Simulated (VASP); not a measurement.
# TiWC (an interface model) in VASP: single point with PBE

Aim: the single point of TiWC (an interface model) with PBE.

All numbers are computed with VASP 6.6.1; they aren't measurements. Logs are shortened: lines on timing, memory, paths and dates and some standing lists are left out, and cuts for length are marked.

## (1) The cell of the first run

The cell holds layers of an interface, 12 atoms: a = 3.064 Å, b = 3.064 Å, c = 26.231 Å, α = 90.00°, β = 90.00°, γ = 90.00°.

## (2) Single point, PBE

Input file INCAR:

```
SYSTEM = TiWC
ALGO     = Normal         ! electronic algorithm
DIPOL    = 0.5 0.5 0.452
EDIFF    = 1E-6           ! SCF threshold, eV
ENCUT    = 520            ! plane-wave cutoff, eV
GGA      = PE             ! functional
GGA_COMPAT= .False.      
IDIPOL   = 3            
ISIF     = 2              ! what is computed and relaxed
ISMEAR   = 1              ! smearing method
LASPH    = .True.         ! aspherical terms in the spheres
LCHARG   = .False.        ! write CHGCAR
LDIPOL   = .True.       
LREAL    = .False.        ! projectors in reciprocal space
LWAVE    = .False.        ! write WAVECAR
NBANDS   = 72             ! bands
NELM     = 120            ! most SCF steps
NELMDL   = -8           
PREC     = Accurate       ! precision mode
SIGMA    = 0.1            ! smearing width, eV
```

Input file KPOINTS:

```
k-points
0
Gamma
  8 8 1
  0 0 0
```

Input file POSCAR:

```
TiWC
1.0
    3.0636050812      0.0000000000      0.0000000000
    0.0000000000      3.0636050812      0.0000000000
    0.0000000000      0.0000000000     26.2314539597
Ti C W
4 4 4
Direct
    0.0000000000      0.0000000000      0.2287330321
    0.5000000000      0.5000000000      0.3094633928
    0.0000000000      0.0000000000      0.3901311138
    0.5000000000      0.5000000000      0.4707341945
    0.5000000000      0.5000000000      0.2287330321
    0.0000000000      0.0000000000      0.3091796358
    0.5000000000      0.5000000000      0.3922834470
    0.0000000000      0.0000000000      0.4883991784
    0.5000000000      0.0000000000      0.5569384298
    0.0000000000      0.5000000000      0.6210172718
    0.5000000000      0.0000000000      0.6845908499
    1.0000000000      0.5000000000      0.7427197609
```

Potentials or basis: VASP PAW PBE potentials, release 64 (Ti_sv, C, W_sv).

Run with:

```sh
> cat potpaw_PBE.64/Ti_sv/POTCAR potpaw_PBE.64/C/POTCAR potpaw_PBE.64/W_sv/POTCAR > POTCAR
> mpirun -np 1 vasp_std > vasp.out
```

OUTCAR:

```text
SYSTEM = TiWC
   EDIFF = 1E-6
   ENCUT = 520
   GGA = PE
   ISIF = 2
   ISMEAR = 1
   LASPH = .True.
   LREAL = .False.
   NELM = 120
   NELMDL = -8
   PREC = Accurate

 ion  position               nearest neighbor table
   1  0.000  0.000  0.229-   6 2.11   5 2.17   5 2.17   5 2.17   5 2.17
   2  0.500  0.500  0.309-   5 2.12   6 2.17   6 2.17   6 2.17   6 2.17   7 2.17
   3  0.000  0.000  0.390-   6 2.12   7 2.17   7 2.17   7 2.17   7 2.17
   4  0.500  0.500  0.471-   7 2.06   8 2.22   8 2.22   8 2.22   8 2.22   9 2.73   9 2.73
   5  0.500  0.500  0.229-   2 2.12   1 2.17   1 2.17   1 2.17   1 2.17
   6  0.000  0.000  0.309-   1 2.11   3 2.12   2 2.17   2 2.17   2 2.17   2 2.17
   7  0.500  0.500  0.392-   4 2.06   3 2.17   3 2.17   3 2.17   3 2.17   2 2.17
   8  0.000  0.000  0.488-   4 2.22   4 2.22   4 2.22   4 2.22   9 2.36   9 2.36
   9  0.500  0.000  0.557-   8 2.36   8 2.36   4 2.73   4 2.73  10 2.74  10 2.74  10 2.74  10 2.74
                            11 3.35
  10  0.000  0.500  0.621-  11 2.73  11 2.73  11 2.73  11 2.73   9 2.74   9 2.74   9 2.74   9 2.74
                            12 3.19
  11  0.500  0.000  0.685-  12 2.65  12 2.65  12 2.65  12 2.65  10 2.73  10 2.73  10 2.73  10 2.73
                             9 3.35
  12  0.000  0.500  0.743-  11 2.65  11 2.65  11 2.65  11 2.65  10 3.19

  LATTYP: Found a simple tetragonal cell.
 ALAT       =     3.0636050812
 C/A-ratio  =     8.5622830830

  Lattice vectors:

 A1 = (   3.0636050812,   0.0000000000,   0.0000000000)
 A2 = (   0.0000000000,   3.0636050812,   0.0000000000)
 A3 = (   0.0000000000,   0.0000000000,  26.2314539597)

Analysis of symmetry for initial positions (statically):
=====================================================================
 Subroutine PRICEL returns:
 Original cell was already a primitive cell.

 Routine SETGRP: Setting up the symmetry group for a
 simple tetragonal supercell.

 Subroutine GETGRP returns: Found  4 space group operations
 (whereof  4 operations were pure point group operations)
 out of a pool of 16 trial point group operations.

The static configuration has the point symmetry C_2v.

Analysis of symmetry for dynamics (positions and initial velocities):
=====================================================================
 Subroutine PRICEL returns:
 Original cell was already a primitive cell.

 Routine SETGRP: Setting up the symmetry group for a
 simple tetragonal supercell.

 Subroutine GETGRP returns: Found  4 space group operations
 (whereof  4 operations were pure point group operations)
 out of a pool of 16 trial point group operations.

The dynamic configuration has the point symmetry C_2v.

 Subroutine INISYM returns: Found  4 space group operations
 (whereof  4 operations are pure point group operations),
 and found     1 'primitive' translations

----------------------------------------------------------------------------------------

                                     Primitive cell

  volume of cell :     246.1999

  direct lattice vectors                    reciprocal lattice vectors
     3.063605081  0.000000000  0.000000000     0.326412829  0.000000000  0.000000000
     0.000000000  3.063605081  0.000000000     0.000000000  0.326412829  0.000000000
     0.000000000  0.000000000 26.231453960     0.000000000  0.000000000  0.038122172

  length of vectors
     3.063605081  3.063605081 26.231453960     0.326412829  0.326412829  0.038122172

  position of ions in fractional coordinates (direct lattice)
     0.000000000  0.000000000  0.228733032
     0.500000000  0.500000000  0.309463393
     0.000000000  0.000000000  0.390131114
     0.500000000  0.500000000  0.470734194
     0.500000000  0.500000000  0.228733032
     0.000000000  0.000000000  0.309179636
     0.500000000  0.500000000  0.392283447
     0.000000000  0.000000000  0.488399178
     0.500000000  0.000000000  0.556938430
     0.000000000  0.500000000  0.621017272
     0.500000000  0.000000000  0.684590850
     0.000000000  0.500000000  0.742719761

  ion indices of the primitive-cell ions
   primitive index   ion index
                 1           1
                 2           2
                 3           3
                 4           4
                 5           5
                 6           6
                 7           7
                 8           8
                 9           9
                10          10
                11          11
                12          12

----------------------------------------------------------------------------------------

 KPOINTS: k-points

Automatic generation of k-mesh.
 Grid dimensions read from file:
 generate k-points for:    8    8    1

 Generating k-lattice:

  Cartesian coordinates                     Fractional coordinates (reciprocal lattice)
     0.040801604  0.000000000  0.000000000     0.125000000  0.000000000  0.000000000
     0.000000000  0.040801604  0.000000000     0.000000000  0.125000000  0.000000000
     0.000000000  0.000000000  0.038122172     0.000000000  0.000000000  1.000000000

  Length of vectors
     0.040801604  0.040801604  0.038122172

  Shift w.r.t. Gamma in fractional coordinates (k-lattice)
     0.000000000  0.000000000  0.000000000

 Subroutine IBZKPT returns following result:
 ===========================================

 Found     25 irreducible k-points:

 Following reciprocal coordinates:
            Coordinates               Weight
  0.000000  0.000000  0.000000      1.000000
  0.125000  0.000000  0.000000      2.000000
  0.000000  0.125000  0.000000      2.000000
  0.250000  0.000000  0.000000      2.000000
  0.000000  0.250000  0.000000      2.000000
  0.375000  0.000000  0.000000      2.000000
[... 16 lines left out ...]
  0.500000  0.375000  0.000000      2.000000
 -0.375000  0.500000  0.000000      2.000000
   k-points           NKPTS =     25   k-points in BZ     NKDIM =     25   number of bands    NBANDS=     72
   number of dos      NEDOS =    301   number of ions     NIONS =     12
   total plane-waves  NPLWV = 112896
   dimension x,y,z NGX =    24 NGY =   24 NGZ =  196
   dimension x,y,z NGXF=    48 NGYF=   48 NGZF=  392
   ions per type =               4   4   4
   NGX,Y,Z   is equivalent  to a cutoff of  13.02, 13.02, 12.42 a.u.
   NGXF,Y,Z  is equivalent  to a cutoff of  26.05, 26.05, 24.84 a.u.
 SYSTEM =  TiWC
   PREC   = accura    normal or accurate (medium, high low for compatibility)
   ISTART =      0    job   : 0-new  1-cont  2-samecut
   ICHARG =      2    charge: 1-file 2-atom 10-const
   ISPIN  =      1    spin polarized calculation?
   LNONCOLLINEAR =      F non collinear calculations
   LSORBIT =      F    spin-orbit coupling
   LASPH  =      T    aspherical Exc in radial PAW
   ENCUT  =  520.0 eV  38.22 Ry    6.18 a.u.   5.70  5.70 48.77*2*pi/ulx,y,z
   NELM   =    120;   NELMIN=  2; NELMDL= -8     # of ELM steps
   EDIFF  = 0.1E-05   stopping-criterion for ELM
   LREAL  =      F    real-space projection
   EDIFFG = 0.1E-04   stopping-criterion for IOM
   NSW    =      0    number of steps for IOM
   IBRION =     -1    ionic relax: 0-MD 1-quasi-New 2-CG
   NFREE  =      0    steps in history (QN), initial steepest desc. (CG)
   ISIF   =      2    stress and relaxation
   ISYM   =      2    0-nonsym 1-usesym 2-fastsym
   POTIM  = 0.5000    time-step for ionic-motion
   TEBEG  =    0.0;   TEEND  =   0.0 temperature during run
   PSTRESS=    0.0 pullay stress
   NELECT =     120.0000    total number of electrons
   NUPDOWN=      -1.0000    fix difference up-down
   EMIN   =  10.00;   EMAX   =-10.00  energy-range for DOS
   EFERMI =   0.00;   METHOD = LEGACY
   ISMEAR =     1;   SIGMA  =   0.10  broadening in eV -4-tet -1-fermi 0-gaus
   EFERMI_NEDOS =   21; number of points for ismear=-14 and -15
   IALGO  =     38    algorithm
   IMIX   =      4    mixing-type and parameters
     AMIX     =   0.40;   BMIX     =  1.00
     AMIX_MAG =   1.60;   BMIX_MAG =  1.00
  volume/ion in A,a.u.               =      20.52       138.45
  Fermi-wavevector in a.u.,A,eV,Ry     =   1.288366  2.434659 22.584135  1.659887
  Thomas-Fermi vector in A             =   2.420324
   LORBIT       =      0    0 simple, 1 ext, 2 COOP (PROOUT), +10 PAW based schemes
   GGA     = PE    functional components
   LHFCALC =     F    Hartree Fock is set to
   AEXX    =    0.0000 exact exchange contribution
   IVDW    =     0    specifies the selected vdW correction
   LEPSILON=     F    determine dielectric tensor
   LRPA    =     F    only Hartree local field effects (RPA)
 non-spin polarized calculation
 Methfessel and Paxton  Order N= 1 SIGMA  =   0.10
  energy-cutoff  :      520.00
  volume of cell :      246.20
 maximum number of plane-waves:      6676
   NGX = 11   NGY = 11   NGZ = 97

 dipolmoment           0.000000      0.000000     -0.001752 electrons x Angstroem

 number of electron     120.0000026 magnetization

 dipolmoment           0.000000      0.000000      0.005899 electrons x Angstroem

 Free energy of the ion-electron system (eV)
  ---------------------------------------------------
  ext. energy  EPLUGINS =         0.00000000
  ---------------------------------------------------
  free energy    TOTEN  =      -121.68858504 eV

  energy without entropy =     -121.68714695  energy(sigma->0) =     -121.68810568

 E-fermi :   4.2911     XC(G=0):  -8.5029

 val. band max:        4.2911465469   @ k =  -0.2500   0.5000   0.0000
 cond. band min:       4.3248042410   @ k =  -0.1250   0.5000   0.0000
 fundamental gap:      0.0336576941
 Fermi energy:         4.2911487568

 k-point     1 :       0.0000    0.0000    0.0000
  band No.  band energies     occupation
      1     -69.4733      2.00000
      2     -69.3778      2.00000
      3     -69.2812      2.00000
      4     -69.2317      2.00000
      5     -52.3948      2.00000
      6     -52.2457      2.00000
[... 64 lines left out ...]
     71       6.0752     -0.00000
     72       6.4253      0.00000

 k-point     2 :       0.1250    0.0000    0.0000
  band No.  band energies     occupation
      1     -69.4630      2.00000
      2     -69.3728      2.00000
      3     -69.2830      2.00000
      4     -69.2372      2.00000
      5     -52.3899      2.00000
      6     -52.2427      2.00000
[... 64 lines left out ...]
     71       6.3165      0.00000
     72       6.4588      0.00000

 k-point     3 :       0.0000    0.1250    0.0000
  band No.  band energies     occupation
      1     -69.4630      2.00000
      2     -69.3728      2.00000
      3     -69.2830      2.00000
      4     -69.2372      2.00000
      5     -52.3899      2.00000
      6     -52.2426      2.00000
[... 1564 lines left out ...]
     71       7.6072      0.00000
     72       7.6875      0.00000

 k-point    24 :      -0.3750    0.5000    0.0000
  band No.  band energies     occupation
      1     -69.3543      2.00000
      2     -69.3281      2.00000
      3     -69.3159      2.00000
      4     -69.2630      2.00000
      5     -52.3407      2.00000
      6     -52.2059      2.00000
[... 64 lines left out ...]
     71       7.5677      0.00000
     72       7.5870      0.00000

 [... further k-points ...]

------------------------ aborting loop because EDIFF is reached ----------------------------------------

 vacuum level on the upper side and lower side of the slab       (xc-potential included)        -0.518        -0.471

  FORCE on cell =-STRESS in cart. coord.  units (eV):
  Direction    XX          YY          ZZ          XY          YZ          ZX
  --------------------------------------------------------------------------------------
  -------------------------------------------------------------------------------------
  Total       -4.1732990      2.3246029      0.1996001      0.0000000      0.0000000      0.0000000
  in kB      -27.1582732     15.1276484      1.2989229      0.0000000      0.0000000      0.0000000
  external PRESSURE =      -3.5772340 kB  Pullay stress =       0.0000000 kB

 VOLUME and BASIS-vectors are now :
 -----------------------------------------------------------------------------
  energy-cutoff  :      520.00
  volume of cell :      246.20
      direct lattice vectors                 reciprocal lattice vectors
     3.063605081  0.000000000  0.000000000     0.326412829  0.000000000  0.000000000
     0.000000000  3.063605081  0.000000000     0.000000000  0.326412829  0.000000000
     0.000000000  0.000000000 26.231453960     0.000000000  0.000000000  0.038122172

 POSITION                                       TOTAL-FORCE (eV/Angst)
 -----------------------------------------------------------------------------------
      0.00000      0.00000      6.00000         0.000000      0.000000      1.151492
      1.53180      1.53180      8.11767         0.000000      0.000000      0.007435
      0.00000      0.00000     10.23371         0.000000      0.000000      0.019738
      1.53180      1.53180     12.34804         0.000000      0.000000      0.000043
      1.53180      1.53180      6.00000         0.000000      0.000000     -1.171318
      0.00000      0.00000      8.11023         0.000000      0.000000      0.000115
      1.53180      1.53180     10.29017         0.000000      0.000000     -0.007685
      0.00000      0.00000     12.81142         0.000000      0.000000     -0.016836
      1.53180      0.00000     14.60930         0.000000      0.000000     -0.001060
      0.00000      1.53180     16.29019         0.000000      0.000000     -0.035177
      1.53180      0.00000     17.95781         0.000000      0.000000      0.006525
      0.00000      1.53180     19.48262         0.000000      0.000000      0.046727
 -----------------------------------------------------------------------------------
    total drift:                                0.000000      0.000000      0.000535

  FREE ENERGIE OF THE ION-ELECTRON SYSTEM (eV)
  ---------------------------------------------------
  free  energy   TOTEN  =      -121.6885850446 eV

  energy  without entropy=     -121.6871469451  energy(sigma->0) =     -121.68810568

 vacuum level on the upper side and lower side of the slab         7.993         8.050
```

It took 49 min on 1 thread of Oxide Virtual Turin-like, shared host; peak memory 0.52 GiB.

Results:

```yaml
Free_energy: -121.6886 eV
Largest_force: 1.171 eV/Å
Band_gap_on_the_k_mesh: zero (bands 60 and 61 overlap by 0.45 eV)
```

Forces on the atoms (eV/Å):
```
Ti   0.000  0.000  1.151
Ti   0.000  0.000  0.007
Ti   0.000  0.000  0.020
Ti   0.000  0.000  0.000
C    0.000  0.000 -1.171
C    0.000  0.000  0.000
C    0.000  0.000 -0.008
C    0.000  0.000 -0.017
W    0.000  0.000 -0.001
W    0.000  0.000 -0.035
W    0.000  0.000  0.007
W    0.000  0.000  0.047
```

Caveat: spin-orbit coupling is left out, which moves the levels of the heavy elements.

The gap in the log of VASP goes by the Fermi energy; the results here count the filled bands.